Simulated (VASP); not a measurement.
# Mg33S31 (a cell with a defect) in VASP: a series of runs, part 2 of 2

VASP 6.6.1.

## (3) Single point, PBEsol, collinear spin

INCAR

```
SYSTEM = Mg33S31
PREC = Accurate
ENCUT = 400
EDIFF = 1E-6
ISMEAR = -1
SIGMA = 0.05
LREAL = Auto
LASPH = .True.
NELM = 200
ALGO = Normal
ISIF = 2
LWAVE = .False.
LCHARG = .False.
ISPIN = 2
MAGMOM = 0 0 0 0 0 0 0 0 0 0 0 0 0 0 0 0 0 0 0 0 0 0 0 0 0 0 0 0 0 0 0 0.143 0 0 0 0.143 0 0 0 0.143 0 0.143 0 0.143 0 0 0 0 0 0 0.143 0.143 0 0 0 0 0 0 0 0 0 0 0 0
LORBIT = 11
GGA = PS
NELECT = 249.0
ISYM = -1
NBANDS = 168
GGA_COMPAT = .False.
```

KPOINTS

```
explicit points
1
Reciprocal
  0.25000000   0.25000000   0.25000000 1
```

POSCAR

```
Mg33S31
1.0
   10.3639610000      0.0000000000      0.0000000000
    0.0000000000     10.3639610000      0.0000000000
    0.0000000000      0.0000000000     10.3639610000
S Mg
31 33
Direct
    0.2481940000      0.0029310000      0.0035070000
    0.2502490000      0.9836670000      0.4989950000
    0.2503070000      0.4984730000      0.9842000000
    0.7477670000      0.0015900000      0.0021530000
    0.7462970000      0.0030990000      0.5017240000
    0.7462750000      0.5011040000      0.0036610000
    0.7664140000      0.4992670000      0.4997710000
    0.9992730000      0.2524480000      0.0034360000
    0.9995920000      0.2520900000      0.5022410000
    0.0000550000      0.7491810000      0.0012590000
    0.0043280000      0.7451990000      0.5004460000
    0.4952360000      0.2538170000      0.0038330000
    0.4868680000      0.2632500000      0.5042780000
    0.4970350000      0.7501610000      0.0035210000
    0.4970560000      0.7494550000      0.5025510000
    0.9992830000      0.0028540000      0.2530450000
    0.0000600000      0.0006950000      0.7497880000
    0.9995020000      0.5015780000      0.2526290000
    0.0043120000      0.4998560000      0.7458060000
    0.4952390000      0.0032380000      0.2543660000
    0.4970610000      0.0029640000      0.7507580000
    0.4867310000      0.5036700000      0.2640690000
    0.4970350000      0.5020170000      0.7501140000
    0.2457440000      0.2645190000      0.2651620000
    0.2478480000      0.2520150000      0.7497030000
    0.2478470000      0.7490620000      0.2525960000
    0.2494410000      0.7453210000      0.7458870000
    0.7464110000      0.2537600000      0.2543300000
    0.7464130000      0.2526440000      0.7509760000
    0.7464280000      0.7503780000      0.2532250000
    0.7487600000      0.7492360000      0.7498280000
    0.3313270000      0.4200490000      0.4206920000
    0.9967720000      0.0005980000      0.0012020000
    0.9945330000      0.9949410000      0.5012760000
    0.9945250000      0.5006940000      0.9955150000
    0.0001010000      0.4999130000      0.5005170000
    0.4992170000      0.0014620000      0.0020400000
    0.4996430000      0.9991200000      0.5029100000
    0.4996230000      0.5023300000      0.9996240000
    0.5470120000      0.5213650000      0.5219540000
    0.2469150000      0.2494550000      0.9987770000
    0.2283970000      0.2036320000      0.5204830000
    0.2486460000      0.7544510000      0.9956370000
    0.2494270000      0.7498180000      0.5006180000
    0.7477980000      0.2501430000      0.0021870000
    0.7504110000      0.2498670000      0.5029670000
    0.7486580000      0.7525280000      0.0013610000
    0.7547140000      0.7550260000      0.5014260000
    0.2468920000      0.9982000000      0.2499970000
    0.2486600000      0.9950810000      0.7550310000
    0.2283750000      0.5198330000      0.2041830000
    0.2493760000      0.5000660000      0.7504030000
    0.7478190000      0.0015820000      0.2507130000
    0.7486740000      0.0007690000      0.7531210000
    0.7504270000      0.5023890000      0.2504010000
    0.7547060000      0.5008590000      0.7555540000
    0.9937890000      0.2509520000      0.2515670000
    0.9950590000      0.2495480000      0.7547830000
    0.9950650000      0.7541760000      0.2501010000
    0.9981140000      0.7513690000      0.7519650000
    0.5033010000      0.2462730000      0.2468500000
    0.4985290000      0.2510470000      0.7561320000
    0.4985150000      0.7555150000      0.2516010000
    0.4997550000      0.7545080000      0.7550640000
```

Potentials or basis: VASP PAW PBE potentials, release 64 (S, Mg).

Run with:

```console
$ cat potpaw_PBE.64/S/POTCAR potpaw_PBE.64/Mg/POTCAR > POTCAR
$ mpirun -np 1 vasp_std > vasp.out
```

OUTCAR:

```text
SYSTEM = Mg33S31
   PREC = Accurate
   ENCUT = 400
   EDIFF = 1E-6
   ISMEAR = -1
   LREAL = Auto
   LASPH = .True.
   NELM = 200
   ISIF = 2
   ISPIN = 2
   LORBIT = 11
   GGA = PS
   NELECT = 249.0
   ISYM = -1

 ion  position               nearest neighbor table
   1  0.248  0.003  0.004-  49 2.56  41 2.56  50 2.58  43 2.58  37 2.60  33 2.61
   2  0.250  0.984  0.499-  42 2.30  44 2.42  49 2.59  38 2.59  34 2.65  50 2.66
   3  0.250  0.498  0.984-  51 2.30  52 2.42  41 2.59  39 2.59  35 2.65  43 2.66
   4  0.748  0.002  0.002-  37 2.58  45 2.58  53 2.58  33 2.58  54 2.58  47 2.58
   5  0.746  0.003  0.502-  38 2.56  46 2.56  48 2.57  34 2.57  53 2.60  54 2.61
   6  0.746  0.501  0.004-  39 2.56  55 2.56  56 2.57  35 2.57  45 2.60  47 2.61
   7  0.766  0.499  0.500-  40 2.30  36 2.42  55 2.59  46 2.59  48 2.65  56 2.65
   8  0.999  0.252  0.003-  41 2.57  57 2.57  35 2.57  58 2.58  45 2.61  33 2.61
   9  1.000  0.252  0.502-  42 2.43  36 2.57  46 2.58  57 2.60  58 2.62  34 2.67
  10  0.000  0.749  0.001-  35 2.58  43 2.58  59 2.58  60 2.58  47 2.61  33 2.61
  11  0.004  0.745  0.500-  44 2.54  36 2.54  48 2.59  34 2.59  59 2.60  60 2.61
  12  0.495  0.254  0.004-  61 2.52  62 2.57  41 2.57  39 2.58  37 2.62  45 2.62
  13  0.487  0.263  0.504-  32 2.45  62 2.62  61 2.68  46 2.73  38 2.74  40 2.75  42 2.75
  14  0.497  0.750  0.004-  39 2.57  63 2.57  64 2.58  43 2.58  37 2.60  47 2.61
  15  0.497  0.749  0.503-  40 2.43  44 2.57  38 2.59  63 2.60  64 2.62  48 2.67
  16  0.999  0.003  0.253-  49 2.57  57 2.57  34 2.57  59 2.58  53 2.61  33 2.61
  17  0.000  0.001  0.750-  34 2.58  50 2.58  58 2.58  60 2.58  54 2.61  33 2.61
[... 21 lines left out ...]
                            58 3.61  60 3.62  45 3.65  47 3.65
  36  0.000  0.500  0.501-   7 2.42  11 2.54  19 2.54   9 2.57  18 2.57  32 3.63  57 3.65
  37  0.499  0.001  0.002-   4 2.58   1 2.60  21 2.60  14 2.60  20 2.62  12 2.62  61 3.59  64 3.62
                            62 3.63  63 3.63  45 3.64  53 3.64  50 3.65  43 3.65  47 3.65  54 3.65
  38  0.500  0.999  0.503-   5 2.56  21 2.57  20 2.58  15 2.59   2 2.59  13 2.74  42 3.53  63 3.63
                            64 3.64
  39  0.500  0.502  1.000-   6 2.56  14 2.57  12 2.58  23 2.59   3 2.59  22 2.74  51 3.53  62 3.63
                            64 3.64
  40  0.547  0.521  0.522-   7 2.30  15 2.43  23 2.43  32 2.68  22 2.75  13 2.75  56 3.25  48 3.25
                            64 3.45  46 3.52  55 3.52
  41  0.247  0.249  0.999-   1 2.56   8 2.57  12 2.57  25 2.58   3 2.59  24 2.77  51 3.52  62 3.62
[... 564 lines left out ...]
 [bands above 136 left out]

------------------------ aborting loop because EDIFF is reached ----------------------------------------

  FORCE on cell =-STRESS in cart. coord.  units (eV):
  Direction    XX          YY          ZZ          XY          YZ          ZX
  --------------------------------------------------------------------------------------
  -------------------------------------------------------------------------------------
  Total      -17.6176901    -18.0130181    -18.0132390     -0.5486122     -3.9986482     -0.5593499
  in kB      -25.3560873    -25.9250593    -25.9253772     -0.7895847     -5.7550151     -0.8050388
  external PRESSURE =     -25.7355079 kB  Pullay stress =       0.0000000 kB

 VOLUME and BASIS-vectors are now :
 -----------------------------------------------------------------------------
  energy-cutoff  :      400.00
  volume of cell :     1113.21
      direct lattice vectors                 reciprocal lattice vectors
    10.363961000  0.000000000  0.000000000     0.096488206  0.000000000  0.000000000
     0.000000000 10.363961000  0.000000000     0.000000000  0.096488206  0.000000000
     0.000000000  0.000000000 10.363961000     0.000000000  0.000000000  0.096488206

 POSITION                                       TOTAL-FORCE (eV/Angst)
 -----------------------------------------------------------------------------------
      2.57227      0.03038      0.03635         0.001426      0.000128     -0.000213
      2.59357     10.19469      5.17156         0.003288     -0.008899     -0.001383
      2.59417      5.16615     10.20021        -0.000314     -0.004048     -0.003126
      7.74983      0.01648      0.02231        -0.001375      0.001441      0.002543
      7.73459      0.03212      5.19985         0.000346      0.000305     -0.002126
      7.73436      5.19342      0.03794        -0.000425      0.000605      0.000850
[... 56 lines left out ...]
      5.16659      7.83013      2.60758         0.001353      0.005475      0.000450
      5.17944      7.81969      7.82545         0.000113     -0.001195     -0.001090
 -----------------------------------------------------------------------------------
    total drift:                               -0.017331      0.004494      0.008392

  FREE ENERGIE OF THE ION-ELECTRON SYSTEM (eV)
  ---------------------------------------------------
  free  energy   TOTEN  =      -297.7785067166 eV

  energy  without entropy=     -297.7782662357  energy(sigma->0) =     -297.77838648

 total charge

# of ion       s       p       d       tot
------------------------------------------
    1        1.308   2.471   0.000   3.779
    2        1.310   2.509   0.000   3.818
    3        1.310   2.509   0.000   3.818
    4        1.307   2.474   0.000   3.781
    5        1.308   2.472   0.000   3.779
    6        1.308   2.472   0.000   3.779
[... 56 lines left out ...]
   63        0.136   0.130   0.040   0.306
   64        0.135   0.129   0.040   0.304
--------------------------------------------------
tot         45.232  80.962   1.327 127.521

 magnetization (x)

# of ion       s       p       d       tot
------------------------------------------
    1        0.001   0.005   0.000   0.006
    2       -0.000  -0.000   0.000  -0.000
    3       -0.000  -0.000   0.000  -0.000
    4        0.000   0.001   0.000   0.001
    5        0.001   0.006   0.000   0.007
    6        0.001   0.006   0.000   0.007
[... 56 lines left out ...]
   63        0.001   0.000   0.000   0.001
   64        0.000   0.000   0.000   0.000
--------------------------------------------------
tot          0.062   0.199   0.009   0.270
```

OSZICAR:

```text
N       E                     dE             d eps       ncg     rms          rms(c)
DAV:   1     0.981097435890E+03    0.98110E+03   -0.84332E+04   680   0.101E+03
DAV:   2    -0.192309939431E+03   -0.11734E+04   -0.11250E+04   832   0.186E+02
DAV:   3    -0.306420254802E+03   -0.11411E+03   -0.11332E+03   800   0.616E+01
DAV:   4    -0.308891156843E+03   -0.24709E+01   -0.24605E+01   832   0.105E+01
DAV:   5    -0.308949663663E+03   -0.58507E-01   -0.58423E-01   808   0.165E+00    0.238E+01
DAV:   6    -0.299276172565E+03    0.96735E+01   -0.19014E+01   744   0.636E+00    0.180E+01
DAV:   7    -0.297851171566E+03    0.14250E+01   -0.76131E+00   800   0.413E+00    0.906E+00
DAV:   8    -0.297778402328E+03    0.72769E-01   -0.82607E-01   776   0.158E+00    0.172E+00
DAV:   9    -0.297780275579E+03   -0.18733E-02   -0.59609E-02   776   0.450E-01    0.114E+00
DAV:  10    -0.297779469789E+03    0.80579E-03   -0.43560E-03   832   0.120E-01    0.879E-01
DAV:  11    -0.297778863629E+03    0.60616E-03   -0.44352E-03   784   0.120E-01    0.438E-01
DAV:  12    -0.297778566767E+03    0.29686E-03   -0.17502E-03   768   0.696E-02    0.171E-01
DAV:  13    -0.297778530795E+03    0.35972E-04   -0.22111E-04   800   0.246E-02    0.147E-01
DAV:  14    -0.297778511605E+03    0.19190E-04   -0.67643E-05   864   0.208E-02    0.768E-02
DAV:  15    -0.297778508306E+03    0.32990E-05   -0.13295E-04   800   0.249E-02    0.443E-02
DAV:  16    -0.297778507987E+03    0.31980E-06   -0.43178E-05   776   0.129E-02    0.467E-02
DAV:  17    -0.297778506858E+03    0.11286E-05   -0.61334E-06   688   0.498E-03    0.309E-02
DAV:  18    -0.297778506717E+03    0.14138E-06   -0.28614E-06   536   0.323E-03
   1 F= -.29777851E+03 E0= -.29777839E+03  d E =-.240481E-03  mag=     0.9995
```

Run time: 9.9 min. Hardware: 1 thread of Intel Xeon Platinum 8488C (Sapphire Rapids), shared host; peak memory 1 GiB.

Results:

| Quantity | Value |
| --- | --- |
| Free energy | -297.7785 eV |
| Largest force | 0.018 eV/Å |
| Net moment | 1.00 μB per cell |
| Site moments | S +0.01, -0.00, +0.00, +0.02 (each value once); Mg +0.07, -0.00, +0.00, +0.01 (each value once) μB |
| Valence electrons inside the program's atomic spheres | S 3.78, 3.82, 3.75 (each value once); Mg 0.40, 0.30, 0.32, 0.38, 0.37, 0.31 (each value once) |

Forces on the atoms (eV/Å):
```
S    0.001  0.000  0.000
S    0.003 -0.009 -0.001
S    0.000 -0.004 -0.003
S   -0.001  0.001  0.003
S    0.000  0.000 -0.002
S    0.000  0.001  0.001
S    0.005 -0.003  0.001
S    0.000  0.000  0.000
S   -0.004  0.000  0.000
S    0.000  0.000  0.003
S    0.000  0.000 -0.003
S    0.000  0.000  0.002
S   -0.003  0.007 -0.004
S    0.001  0.001  0.000
S   -0.002  0.006  0.003
S   -0.002 -0.001 -0.001
S    0.001  0.002 -0.001
S    0.004  0.003  0.001
S    0.000 -0.002 -0.001
S    0.001  0.000  0.000
S    0.000 -0.002  0.001
S    0.006 -0.002 -0.005
S    0.000  0.000 -0.004
S    0.002  0.004  0.002
S    0.000  0.002  0.001
S   -0.002  0.003  0.001
S    0.004  0.000 -0.001
S    0.000 -0.001  0.000
S    0.001  0.000  0.000
S    0.000  0.001 -0.001
S   -0.001  0.000 -0.001
Mg  -0.003 -0.005 -0.001
Mg  -0.002  0.001 -0.001
Mg   0.002  0.001  0.000
Mg   0.002  0.000  0.002
Mg  -0.004  0.001 -0.003
Mg   0.001  0.001  0.002
Mg  -0.003 -0.005  0.002
Mg  -0.001  0.002 -0.001
Mg   0.007  0.006  0.009
Mg  -0.004  0.001 -0.003
Mg  -0.006 -0.015  0.007
Mg  -0.001 -0.001  0.002
Mg  -0.001  0.005  0.000
Mg  -0.001  0.000 -0.001
Mg   0.004  0.001 -0.002
Mg   0.000  0.002 -0.002
Mg  -0.001 -0.002  0.001
Mg  -0.002 -0.003  0.003
Mg  -0.001  0.001 -0.002
Mg  -0.008  0.007 -0.012
Mg   0.001 -0.001  0.003
Mg  -0.002  0.000  0.001
Mg   0.000  0.000  0.002
Mg   0.002 -0.004  0.002
Mg  -0.001  0.001 -0.002
Mg  -0.002  0.000  0.001
Mg   0.002 -0.003  0.000
Mg   0.004  0.000  0.001
Mg   0.001  0.001 -0.001
Mg  -0.002 -0.002  0.000
Mg   0.002 -0.001  0.004
Mg   0.001  0.005  0.000
Mg   0.000 -0.001 -0.001
```

Levels at points of the mesh, in eV from the Fermi level:
Spin up:
```csv
k point,band 123,band 124,band 125,band 126,band 127,band 128
"(0.25, 0.25, 0.25)",-0.96,-0.93,-0.41,1.93,2.09,2.46
```
Spin down:
```tsv
k point	band 122	band 123	band 124	band 125	band 126	band 127
(0.25, 0.25, 0.25)	-1.11	-0.95	-0.93	0.41	2.19	2.32
```

Caveat: the cell carries a net charge on a neutralising background, which shifts energy and pressure; the cell is charged against a uniform background, so pressure and absolute levels hang on convention; the PAW data sets were made with another functional, which shifts forces and pressure a little.

## (4) Single point, PBEsol

INCAR

```
SYSTEM = Mg33S31
PREC = Accurate
ENCUT = 400
EDIFF = 1E-6
ISMEAR = -1
SIGMA = 0.05
LREAL = Auto
LASPH = .True.
NELM = 120
ALGO = Normal
ISIF = 2
LWAVE = .False.
LCHARG = .True.
GGA = PS
LELF = .True.
LVHAR = .True.
NBANDS = 164
NELECT = 250.0
ISYM = -1
GGA_COMPAT = .False.
```

KPOINTS is that of step 3.

POSCAR

```
Mg33S31
1.0
   10.3639610000      0.0000000000      0.0000000000
    0.0000000000     10.3639610000      0.0000000000
    0.0000000000      0.0000000000     10.3639610000
S Mg
31 33
Direct
    0.2482790000      0.9959520000      0.0036710000
    0.2511530000      0.0195440000      0.4996900000
    0.2503060000      0.5000560000      0.9800440000
    0.7476420000      0.9974540000      0.0023780000
    0.7465750000      0.9962730000      0.5018330000
    0.7461960000      0.4981890000      0.0039100000
    0.7696200000      0.5009260000      0.4995950000
    0.9994800000      0.2493110000      0.0010970000
    0.0017800000      0.2515990000      0.5007370000
    0.9984890000      0.7472140000      0.0035480000
    0.0000410000      0.7500230000      0.5025000000
    0.4974310000      0.2483920000      0.0035080000
    0.5004430000      0.2499500000      0.5025500000
    0.4958440000      0.7456230000      0.0041910000
    0.4843490000      0.7340680000      0.5035070000
    0.9987460000      0.9964830000      0.2523580000
    0.9995030000      0.9986180000      0.7506880000
    0.9999600000      0.4971510000      0.2499940000
    0.0019520000      0.4993730000      0.7480210000
    0.4960300000      0.9955170000      0.2544330000
    0.4975520000      0.9964670000      0.7512850000
    0.4848700000      0.4961750000      0.2646730000
    0.5002080000      0.4973940000      0.7503090000
    0.2472580000      0.2497410000      0.2498200000
    0.2495770000      0.2518400000      0.7480420000
    0.2463290000      0.7351190000      0.2643330000
    0.2474710000      0.7500840000      0.7502030000
    0.7466950000      0.2486650000      0.2523870000
    0.7488770000      0.2493790000      0.7507760000
    0.7455530000      0.7456960000      0.2544460000
    0.7466590000      0.7473390000      0.7512560000
    0.3115480000      0.5614440000      0.4377400000
    0.9970910000      0.9985000000      0.0014040000
    0.9958340000      0.0042090000      0.5014880000
    0.9953170000      0.4982030000      0.9958070000
    0.0120890000      0.4993550000      0.5006720000
    0.4989310000      0.9971920000      0.0026590000
    0.4999070000      0.0005140000      0.5030490000
    0.4993840000      0.4968350000      0.9997760000
    0.5460300000      0.4829190000      0.5175490000
    0.2485010000      0.2450990000      0.9957890000
    0.2496130000      0.2619410000      0.5004430000
    0.2470810000      0.7492540000      0.9999600000
    0.2329420000      0.7959830000      0.5175350000
    0.7485870000      0.2469530000      0.0015510000
    0.7543820000      0.2456380000      0.5014580000
    0.7472010000      0.7487490000      0.0027630000
    0.7504170000      0.7495550000      0.5029710000
    0.2471870000      0.9999480000      0.2503630000
    0.2486070000      0.0040010000      0.7546250000
    0.2324010000      0.4821440000      0.2034080000
    0.2493810000      0.4993840000      0.7377350000
    0.7475720000      0.9973620000      0.2511290000
    0.7487730000      0.9986050000      0.7530380000
    0.7502850000      0.4969980000      0.2505840000
    0.7541320000      0.4984450000      0.7547010000
    0.9959480000      0.2457600000      0.2507580000
    0.9985930000      0.2483240000      0.7514590000
    0.9950090000      0.7475470000      0.2521770000
    0.9960760000      0.7492070000      0.7541110000
    0.4977910000      0.2449030000      0.2521750000
    0.4995240000      0.2459130000      0.7542350000
    0.4991600000      0.7490800000      0.2507080000
    0.4976740000      0.7475160000      0.7549100000
```

Run with:

```console
$ cat potpaw_PBE.64/S/POTCAR potpaw_PBE.64/Mg/POTCAR > POTCAR
$ mpirun -np 1 vasp_std > vasp.out
```

Run time: 7.9 min. Hardware: 1 thread of Intel Xeon Platinum 8375C at 2.90GHz (Ice Lake), shared host; peak memory 0.68 GiB.

Results (log left out):

* Free energy: -293.1986 eV
* Largest force: 0.041 eV/Å

Forces on the atoms (eV/Å):
```
S    0.004  0.005  0.007
S    0.006  0.006 -0.007
S    0.000  0.006  0.000
S    0.001  0.004  0.002
S   -0.006 -0.001  0.000
S   -0.002 -0.003 -0.001
S    0.010  0.003  0.003
S   -0.002 -0.003  0.001
S    0.006  0.004 -0.003
S    0.005 -0.001 -0.002
S   -0.001  0.001 -0.004
S   -0.002  0.002  0.004
S   -0.011 -0.005 -0.003
S   -0.006 -0.001 -0.001
S   -0.017 -0.006 -0.005
S    0.006  0.000  0.003
S    0.000  0.001  0.001
S    0.012 -0.003  0.004
S   -0.002 -0.002  0.001
S   -0.008 -0.002  0.005
S    0.000  0.003 -0.006
S    0.006  0.003 -0.008
S   -0.002 -0.002 -0.007
S    0.003  0.002  0.010
S    0.002 -0.002 -0.005
S    0.005 -0.006  0.009
S    0.003 -0.005  0.001
S   -0.002  0.002  0.001
S   -0.001 -0.001 -0.001
S    0.000  0.001  0.005
S    0.000  0.001 -0.004
Mg   0.003  0.009 -0.001
Mg  -0.001 -0.004  0.000
Mg   0.002 -0.005 -0.001
Mg   0.002  0.005  0.005
Mg  -0.018 -0.005 -0.001
Mg  -0.001 -0.004 -0.001
Mg  -0.006  0.001  0.001
Mg   0.000  0.002  0.001
Mg   0.034 -0.007  0.008
Mg  -0.005  0.000  0.002
Mg  -0.004 -0.015  0.007
Mg  -0.005 -0.005 -0.005
Mg  -0.008  0.032  0.003
Mg   0.002 -0.001 -0.006
Mg  -0.001  0.001  0.003
Mg   0.003 -0.003 -0.007
Mg   0.006 -0.002  0.001
Mg  -0.001  0.001  0.006
Mg  -0.001 -0.002  0.000
Mg  -0.009 -0.003 -0.040
Mg   0.001 -0.005  0.015
Mg  -0.002  0.001  0.002
Mg  -0.002 -0.001  0.001
Mg  -0.003  0.005  0.000
Mg  -0.002  0.002  0.000
Mg   0.002 -0.001 -0.001
Mg  -0.002 -0.003  0.003
Mg  -0.001  0.000 -0.001
Mg  -0.001  0.005  0.007
Mg   0.001 -0.003  0.001
Mg   0.002 -0.001 -0.003
Mg   0.003  0.001 -0.004
Mg   0.005  0.001  0.005
```

Levels at points of the mesh, in eV from the Fermi level:
```
           k point  band 123  band 124  band 125  band 126  band 127  band 128
(0.25, 0.25, 0.25)     -1.87     -1.84     -1.11      1.10      1.28      1.57
```

Caveat: the cell carries a net charge on a neutralising background, which shifts energy and pressure; the cell is charged against a uniform background, so pressure and absolute levels hang on convention; the PAW data sets were made with another functional, which shifts forces and pressure a little.
